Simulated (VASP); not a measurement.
TaSi3, 4 atoms in the cell. Symmetry: Fm-3m, No. 225, cubic system. Conventional cell: a = 6.286 Å, b = 6.286 Å, c = 6.286 Å, α = 90.00°, β = 90.00°, γ = 90.00°. Ta (site symmetry m-3m) has 14 Si at 2.72 to 3.14 Å within 3.6 Å. Within 3.6 Å of Si (site symmetry m-3m) lie 8 Si at 2.72 Å and 6 Ta at 3.14 Å. Si (site symmetry -43m) has 4 Ta at 2.72 Å and 10 Si at 2.72 to 3.14 Å within 3.6 Å. 

- Program: VASP 6.6.1
- Task: single point
- Functional: PBE
- Potentials or basis: VASP PAW PBE potentials, release 64 (Ta_pv, Si)
- Cutoff: 500 eV
- k mesh: 4 × 4 × 4
- Occupations: gaussian, width 0.1 eV
- Spin: no spin polarisation
- Dipole correction: no
- Further INCAR settings: ALGO = Normal; EDIFF = 1e-06; NBANDS = 20

Potentials or basis: VASP PAW PBE potentials, release 64 (Ta_pv, Si).

Command:

```console
$ cat potpaw_PBE.64/Ta_pv/POTCAR potpaw_PBE.64/Si/POTCAR > POTCAR
$ mpirun -np 1 vasp_std > vasp.out
```

Hardware: 1 thread of Intel Xeon 8259CL, with other jobs on the host.

Estimate the wall time of this run.

Wall time 18 s on 1 thread of Intel Xeon 8259CL, on a shared host, peak memory 0.17 GiB. Counts: scf iterations 12, k points 8.
